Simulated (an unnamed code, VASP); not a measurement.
**One calculation of Al4Co, two programs**

The input INCAR:

```
PREC     = Accurate       # precision mode
ENCUT    = 600            # plane-wave cutoff, eV
EDIFF    = 1E-6           # SCF threshold, eV
ISMEAR   = 0              # smearing method
SIGMA    = 0.1            # smearing width, eV
LREAL    = F              # projectors in reciprocal space
LASPH    = T              # aspherical terms in the spheres
NELM     = 100            # most SCF steps
ALGO     = Fast           # electronic algorithm
ISIF     = 3              # what is computed and relaxed
LWAVE    = F              # write WAVECAR
LCHARG   = F              # write CHGCAR
GGA      = PE             # functional
IBRION   = 2              # ionic algorithm
NSW      = 60             # ionic steps
EDIFFG   = -0.01          # ionic threshold
```

File KPOINTS:

```
regular mesh
0
Gamma
  14 14 14
```

POSCAR

```
Al4Co
1.0
   -1.3907006263      1.3907006263      9.4362573064
    1.3907006263     -1.3907006263      9.4362573064
    1.3907006263      1.3907006263     -9.4362573064
Al Co
4 1
Direct
    0.8065798692      0.8065798692      0.0000000000
    0.4205365608      0.4205365608      0.0000000000
    0.1934201308      0.1934201308      0.0000000000
    0.5794634392      0.5794634392      0.0000000000
    0.0000000000      0.0000000000      0.0000000000
```

Input for the unnamed code:

```yaml
crystal:
  lattice:
    - [-1.3907006263, 1.3907006263, 9.4362573064]
    - [1.3907006263, -1.3907006263, 9.4362573064]
    - [1.3907006263, 1.3907006263, -9.4362573064]
  atoms:
    - { symbol: Al, position: [0.8065798692, 0.8065798692, 0.0] }
    - { symbol: Al, position: [0.4205365608, 0.4205365608, 0.0] }
    - { symbol: Al, position: [0.1934201308, 0.1934201308, 0.0] }
    - { symbol: Al, position: [0.5794634392, 0.5794634392, 0.0] }
    - { symbol: Co, position: [0.0, 0.0, 0.0] }
basis:
  ecutwfc: 420
kpoints:
  mp_grid: { grid: [14, 14, 14] }
hamiltonian:
  xc: pbe
scf:
  occupations: { method: gaussian, width: 0.1 }
output:
  forces: true
  stress: true
  eigenvalues: true
relax:
  adjacent_minimum: "off"
  f_tol: 0.01
  max_steps: 40
  cell: { stress_tol: 0.05 }
```

Alike in both runs: task relaxation of cell and atoms; functional PBE; k mesh 14 × 14 × 14; occupations gaussian, width 0.1 eV; no spin polarisation.

|  | VASP | unnamed code |
| --- | --- | --- |
| version | VASP 6.6.1 | unnamed code |
| potentials or method | VASP PAW PBE potentials, release 64 (Al, Co) | scalar-relativistic, plane waves, PAW |
| plane-wave cutoff (eV) | 600 | 420 |
| valence electrons in the cell | 21 | 29 |

```tsv
	VASP	unnamed code	unnamed code less VASP
gap on the k mesh at the Fermi level, each at its own relaxed structure (eV)	none	none	-
relaxed volume (Å³/atom)	14.59	14.60	+0.006
relaxed length of the cell vector where the two differ most in proportion (Å)	9.637	9.639	+0.0023
```

A gap of «none» marks a metal or a gap that the smearing closes. VASP's potentials hold 21 valence electrons a cell and the unnamed code's 29, so a difference there can come from the potentials and not from the codes.

Time and hardware:

|  | unnamed code | VASP |
| --- | --- | --- |
| wall time | 30 s | not given |
| run on | 1 thread | 1 core |
| processor | Intel Xeon Platinum 8488C (Sapphire Rapids) | Intel Xeon Platinum 8488C (Sapphire Rapids) |
| launch command | `dft run input.yaml --threads 1 --pin off --max-ram 2560MiB --backend cpu --events-out ev --progress --plain --runs-dir out` | `mpirun -np 1 vasp_std > vasp.out` |

Each run was timed once on a host shared with other jobs, which can slow it. The unnamed code's time covers its whole relaxation, of 2 steps. The unnamed code was a development build.
